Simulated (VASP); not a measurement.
# CdS (P1) in VASP: relaxation of cell and atoms with PBE

Aim: the relaxation of cell and atoms of CdS with PBE.

Program: VASP 6.6.1. These are calculated values, not measurements. Logs are shortened: lines on timing, memory, paths and dates and some standing lists are left out, and cuts for length are marked.

### 1 The cell of the first run

The typed cell holds 4 atoms: a = 4.141 Å, b = 4.470 Å, c = 5.275 Å, α = 110.14°, β = 90.20°, γ = 96.97°.

The cell was generated, and may not be a known phase.

### 2 Relaxation of cell and atoms, PBE

Input file INCAR:

```
PREC = Accurate
ENCUT = 600
EDIFF = 1E-7
ISMEAR = 0
SIGMA = 0.1
LREAL = F
LASPH = T
NELM = 60
ALGO = Normal
ISIF = 3
LWAVE = F
LCHARG = F
GGA = PE
IBRION = 2
NSW = 90
EDIFFG = -0.04
```

Input file KPOINTS:

```
Automatic mesh
0
Gamma
  4 4 4
```

Input file POSCAR:

```
CdS
1.0
    4.1406441500      0.0000000000      0.0000000000
   -0.5421705300      4.4374034700      0.0000000000
   -0.0186559900     -1.8320770800      4.9468029900
Cd S
2 2
Direct
    0.6879780300      0.7837569700      0.7554040000
    0.3149229900      0.7266200200      0.0458670000
    0.9464409900      0.3074030000      0.7886360300
    0.8363109800      0.8904629900      0.3541460000
```

Potentials or basis: VASP PAW PBE potentials, release 64 (Cd, S).

The run is started by

```sh
$ cat potpaw_PBE.64/Cd/POTCAR potpaw_PBE.64/S/POTCAR > POTCAR
$ mpirun -np 1 vasp_std > vasp.out
```

OUTCAR:

```text
PREC = Accurate
   ENCUT = 600
   EDIFF = 1E-7
   ISMEAR = 0
   LREAL = F
   LASPH = T
   NELM = 60
   ISIF = 3
   GGA = PE
   IBRION = 2
   NSW = 90
   EDIFFG = -0.04

 ion  position               nearest neighbor table
   1  0.688  0.784  0.755-   2 2.23   4 2.39   3 2.40   3 2.55   4 3.08   2 3.09
   2  0.315  0.727  0.046-   1 2.23   3 2.29   4 2.57   4 2.58   1 3.09
   3  0.946  0.307  0.789-   2 2.29   1 2.40   4 2.40   1 2.55
   4  0.836  0.890  0.354-   1 2.39   3 2.40   2 2.57   2 2.58   1 3.08

  LATTYP: Found a triclinic cell.
 ALAT       =     5.7131044056
 B/A-ratio  =     0.7247625557
 C/A-ratio  =     0.9233505393
 COS(alpha) =     0.0035365478
 COS(beta)  =     0.2719777137
 COS(gamma) =     0.6298630945

  Lattice vectors:

 A1 = (   3.5984736200,   4.4374034700,   0.0000000000)
 A2 = (   4.1406441500,   0.0000000000,   0.0000000000)
 A3 = (   0.0186559900,   1.8320770800,  -4.9468029900)

Analysis of symmetry for initial positions (statically):
=====================================================================
 Subroutine PRICEL returns:
 Original cell was already a primitive cell.

 Routine SETGRP: Setting up the symmetry group for a
 triclinic supercell.

 Subroutine GETGRP returns: Found  1 space group operations
 (whereof  1 operations were pure point group operations)
 out of a pool of  2 trial point group operations.

The static configuration has the point symmetry C_1 .

Analysis of symmetry for dynamics (positions and initial velocities):
=====================================================================
 Subroutine PRICEL returns:
 Original cell was already a primitive cell.

 Routine SETGRP: Setting up the symmetry group for a
 triclinic supercell.

 Subroutine GETGRP returns: Found  1 space group operations
 (whereof  1 operations were pure point group operations)
 out of a pool of  2 trial point group operations.

The dynamic configuration has the point symmetry C_1 .

 Subroutine INISYM returns: Found  1 space group operations
 (whereof  1 operations are pure point group operations),
 and found     1 'primitive' translations

----------------------------------------------------------------------------------------

                                     Primitive cell

  volume of cell :      90.8911

  direct lattice vectors                    reciprocal lattice vectors
     4.140644150  0.000000000  0.000000000     0.241508317  0.029507953  0.011839247
    -0.542170530  4.437403470  0.000000000     0.000000000  0.225357015  0.083462273
    -0.018655990 -1.832077080  4.946802990     0.000000000  0.000000000  0.202150763

  length of vectors
     4.140644150  4.470402492  5.275198034     0.243592188  0.240315907  0.202150763

  position of ions in fractional coordinates (direct lattice)
     0.687978030  0.783756970  0.755404000
     0.314922990  0.726620020  0.045867000
     0.946440990  0.307403000  0.788636030
     0.836310980  0.890462990  0.354146000

  ion indices of the primitive-cell ions
   primitive index   ion index
                 1           1
                 2           2
                 3           3
                 4           4

----------------------------------------------------------------------------------------

 KPOINTS: Automatic mesh

Automatic generation of k-mesh.
 Grid dimensions read from file:
 generate k-points for:    4    4    4

 Generating k-lattice:

  Cartesian coordinates                     Fractional coordinates (reciprocal lattice)
     0.060377079  0.007376988  0.002959812     0.250000000  0.000000000  0.000000000
     0.000000000  0.056339254  0.020865568     0.000000000  0.250000000  0.000000000
     0.000000000  0.000000000  0.050537691     0.000000000  0.000000000  0.250000000

  Length of vectors
     0.060898047  0.060078977  0.050537691

  Shift w.r.t. Gamma in fractional coordinates (k-lattice)
     0.000000000  0.000000000  0.000000000

 Subroutine IBZKPT returns following result:
 ===========================================

 Found     36 irreducible k-points:

 Following reciprocal coordinates:
            Coordinates               Weight
  0.000000  0.000000  0.000000      1.000000
  0.250000  0.000000  0.000000      2.000000
  0.500000  0.000000  0.000000      1.000000
  0.000000  0.250000  0.000000      2.000000
  0.250000  0.250000 -0.000000      2.000000
  0.500000  0.250000  0.000000      2.000000
[... 16 lines left out ...]
  0.000000 -0.250000  0.250000      2.000000
  0.250000 -0.250000  0.250000      2.000000
 [... further k-points ...]
   k-points           NKPTS =     36   k-points in BZ     NKDIM =     36   number of bands    NBANDS=     22
   number of dos      NEDOS =    301   number of ions     NIONS =      4
   total plane-waves  NPLWV =  54432
   dimension x,y,z NGX =    36 NGY =   36 NGZ =   42
   dimension x,y,z NGXF=    72 NGYF=   72 NGZF=   84
   ions per type =               2   2
   NGX,Y,Z   is equivalent  to a cutoff of  14.45, 13.39, 13.24 a.u.
   NGXF,Y,Z  is equivalent  to a cutoff of  28.91, 26.78, 26.47 a.u.
 SYSTEM =  unknown system
   PREC   = accura    normal or accurate (medium, high low for compatibility)
   ISTART =      0    job   : 0-new  1-cont  2-samecut
   ICHARG =      2    charge: 1-file 2-atom 10-const
   ISPIN  =      1    spin polarized calculation?
   LNONCOLLINEAR =      F non collinear calculations
   LSORBIT =      F    spin-orbit coupling
   LASPH  =      T    aspherical Exc in radial PAW
   ENCUT  =  600.0 eV  44.10 Ry    6.64 a.u.   8.27  8.93 10.54*2*pi/ulx,y,z
   NELM   =     60;   NELMIN=  2; NELMDL= -5     # of ELM steps
   EDIFF  = 0.1E-06   stopping-criterion for ELM
   LREAL  =      F    real-space projection
   EDIFFG = -.4E-01   stopping-criterion for IOM
   NSW    =     90    number of steps for IOM
   IBRION =      2    ionic relax: 0-MD 1-quasi-New 2-CG
   NFREE  =      1    steps in history (QN), initial steepest desc. (CG)
   ISIF   =      3    stress and relaxation
   ISYM   =      2    0-nonsym 1-usesym 2-fastsym
   POTIM  = 0.5000    time-step for ionic-motion
   TEBEG  =    0.0;   TEEND  =   0.0 temperature during run
   PSTRESS=    0.0 pullay stress
   NELECT =      36.0000    total number of electrons
   NUPDOWN=      -1.0000    fix difference up-down
   EMIN   =  10.00;   EMAX   =-10.00  energy-range for DOS
   EFERMI =   0.00;   METHOD = LEGACY
   ISMEAR =     0;   SIGMA  =   0.10  broadening in eV -4-tet -1-fermi 0-gaus
   EFERMI_NEDOS =   21; number of points for ismear=-14 and -15
   IALGO  =     38    algorithm
   IMIX   =      4    mixing-type and parameters
     AMIX     =   0.40;   BMIX     =  1.00
     AMIX_MAG =   1.60;   BMIX_MAG =  1.00
  volume/ion in A,a.u.               =      22.72       153.34
  Fermi-wavevector in a.u.,A,eV,Ry     =   1.202270  2.271960 19.666570  1.445452
  Thomas-Fermi vector in A             =   2.338056
   LORBIT       =      0    0 simple, 1 ext, 2 COOP (PROOUT), +10 PAW based schemes
   GGA     = PE    functional components
   LHFCALC =     F    Hartree Fock is set to
   AEXX    =    0.0000 exact exchange contribution
   IVDW    =     0    specifies the selected vdW correction
   LEPSILON=     F    determine dielectric tensor
   LRPA    =     F    only Hartree local field effects (RPA)
 conjugate gradient relaxation of ions
 non-spin polarized calculation
 Gauss-broadening in eV      SIGMA  =   0.10
  energy-cutoff  :      600.00
  volume of cell :       90.89
 maximum number of plane-waves:      3062
 NGX is ok and might be reduce to    36

--------------------------------------- Ionic step        1  -------------------------------------------

 number of electron      36.0000004 magnetization

 Free energy of the ion-electron system (eV)
  ---------------------------------------------------
  ext. energy  EPLUGINS =         0.00000000
  ---------------------------------------------------
  free energy    TOTEN  =        -7.20597869 eV

  energy without entropy =       -7.19600004  energy(sigma->0) =       -7.20098937

------------------------ aborting loop because EDIFF is reached ----------------------------------------

  FORCE on cell =-STRESS in cart. coord.  units (eV):
  Direction    XX          YY          ZZ          XY          YZ          ZX
  --------------------------------------------------------------------------------------
  -------------------------------------------------------------------------------------
  Total       13.0806030     10.9284175     15.2993561      6.6086854     -1.6709855     -4.4010346
  in kB      230.5774895    192.6399771    269.6884176    116.4941768    -29.4551901    -77.5789546
  external PRESSURE =     230.9686281 kB  Pullay stress =       0.0000000 kB
[... 95 lines left out ...]
  FREE ENERGIE OF THE ION-ELECTRON SYSTEM (eV)
  ---------------------------------------------------
  free  energy   TOTEN  =        -9.4917599421 eV

  energy  without entropy=       -9.4852194944  energy(sigma->0) =       -9.48848972

[... ionic steps 4 to 44 ...]

--------------------------------------- Ionic step       45  -------------------------------------------

 number of electron      35.9999996 magnetization

------------------------ aborting loop because EDIFF is reached ----------------------------------------

  FORCE on cell =-STRESS in cart. coord.  units (eV):
  Direction    XX          YY          ZZ          XY          YZ          ZX
  --------------------------------------------------------------------------------------
  -------------------------------------------------------------------------------------
  Total        0.0150683      0.0364346     -0.0122934      0.0269119      0.0112447     -0.0042360
  in kB        0.2309048      0.5583190     -0.1883828      0.4123946      0.1723120     -0.0649119
  external PRESSURE =       0.2002803 kB  Pullay stress =       0.0000000 kB
[... 61 lines left out ...]
  energy  without entropy=      -12.2313048068  energy(sigma->0) =      -12.23130481

--------------------------------------- Ionic step       47  -------------------------------------------

 number of electron      35.9999993 magnetization

 Free energy of the ion-electron system (eV)
  ---------------------------------------------------
  ext. energy  EPLUGINS =         0.00000000
  ---------------------------------------------------
  free energy    TOTEN  =       -12.23139118 eV

  energy without entropy =      -12.23139118  energy(sigma->0) =      -12.23139118

 E-fermi :   1.3291     XC(G=0):  -8.8934

 val. band max:        0.8939685408   @ k =   0.0000   0.0000   0.0000
 cond. band min:       1.9829277642   @ k =   0.0000   0.0000   0.0000
 fundamental gap:      1.0889592235
 Fermi energy:         1.3290812473

 k-point     1 :       0.0000    0.0000    0.0000
  band No.  band energies     occupation
      1     -11.1761      2.00000
      2     -10.7858      2.00000
      3      -6.6553      2.00000
      4      -6.6496      2.00000
      5      -6.6470      2.00000
      6      -6.5772      2.00000
[... 574 lines left out ...]
      6      -6.4979      2.00000
[... 14 lines left out ...]
     21       6.3774      0.00000
     22       6.6856      0.00000

 [... further k-points ...]

------------------------ aborting loop because EDIFF is reached ----------------------------------------

  FORCE on cell =-STRESS in cart. coord.  units (eV):
  Direction    XX          YY          ZZ          XY          YZ          ZX
  --------------------------------------------------------------------------------------
  -------------------------------------------------------------------------------------
  Total       -0.0061038     -0.0803614      0.0497998     -0.0432000     -0.0512613     -0.0271453
  in kB       -0.0934615     -1.2304896      0.7625318     -0.6614767     -0.7849099     -0.4156479
  external PRESSURE =      -0.1871398 kB  Pullay stress =       0.0000000 kB
[... 19 lines left out ...]
  FREE ENERGIE OF THE ION-ELECTRON SYSTEM (eV)
  ---------------------------------------------------
  free  energy   TOTEN  =       -12.2313911757 eV

  energy  without entropy=      -12.2313911757  energy(sigma->0) =      -12.23139118

 reached required accuracy - stopping structural energy minimisation
```

Wall time 49 min (1 thread of Intel Xeon Platinum 8259CL at 2.50GHz (Skylake/Cascade Lake), shared host); peak memory 0.27 GiB.

Results:

| Quantity | Value |
| --- | --- |
| Free energy | -12.2314 eV |
| Relaxed volume | 26.16 Å³/atom |
| Relaxed cell | a = 4.197 Å, b = 4.214 Å, c = 6.799 Å, α = 90.21°, β = 89.72°, γ = 119.52° |
| Space group after relaxing (to 0.1 Å) | P6_3mc (No. 186) |
| Energy gained by relaxing | 1256.4 meV/atom |
| Ionic steps | 47 |
| Pressure after relaxing | 0.0 GPa |
| Largest force after relaxing | 0.021 eV/Å |
| Band gap on the k mesh | 1.09 eV |

Forces in eV/Å, atoms in the order of the input:
```
Cd   0.000 -0.003 -0.002
Cd  -0.003 -0.012  0.017
S    0.003  0.018  0.000
S    0.000 -0.003 -0.015
```

Step by step:
```csv
step,energy change (eV),largest force (eV/Å),pressure (GPa),volume (Å³)
1,0.0000,6.6686,23.10,90.89
3,-2.2858,0.7717,0.40,115.81
5,-2.2898,0.7226,-0.18,117.50
7,-2.5658,0.7947,-1.07,117.83
9,-2.7828,2.6768,3.52,109.11
11,-2.9031,1.6317,1.52,111.70
13,-3.5220,2.3951,1.88,108.51
15,-3.7084,4.1241,3.25,103.27
17,-4.0470,2.8864,0.69,103.83
19,-4.1460,2.1972,-0.74,103.92
21,-4.2216,1.9229,-0.80,103.62
23,-4.5133,0.9326,0.86,100.66
25,-4.5599,0.8751,0.40,101.23
27,-4.7500,0.5557,-1.04,104.30
29,-4.8762,0.5368,1.06,101.27
31,-4.9365,0.2532,-0.45,104.16
33,-4.9507,0.2278,0.30,103.04
35,-4.9694,0.2850,-0.44,104.81
37,-4.9862,0.1863,-0.06,104.18
39,-4.9891,0.2145,0.21,103.76
41,-5.0043,0.1726,-0.04,104.47
43,-5.0193,0.1376,-0.07,104.74
45,-5.0248,0.0814,0.02,104.55
47,-5.0254,0.0207,-0.02,104.64
```

Final structure:
```xyz
4
Lattice="4.1294 -0.7369 -0.1322 -1.3893 3.9270 0.6389 0.0516 -1.1006 6.7095" Properties=species:S:1:pos:R:3 pbc="T T T"
Cd    2.0823    1.9812    4.9639
Cd   -0.2292    1.7425    1.4856
S    -0.2001    1.0206    5.6542
S     2.0585    2.4353    2.4342
```

Caveat: the volume moved by over 15 % at a fixed basis, so the end points are rough.
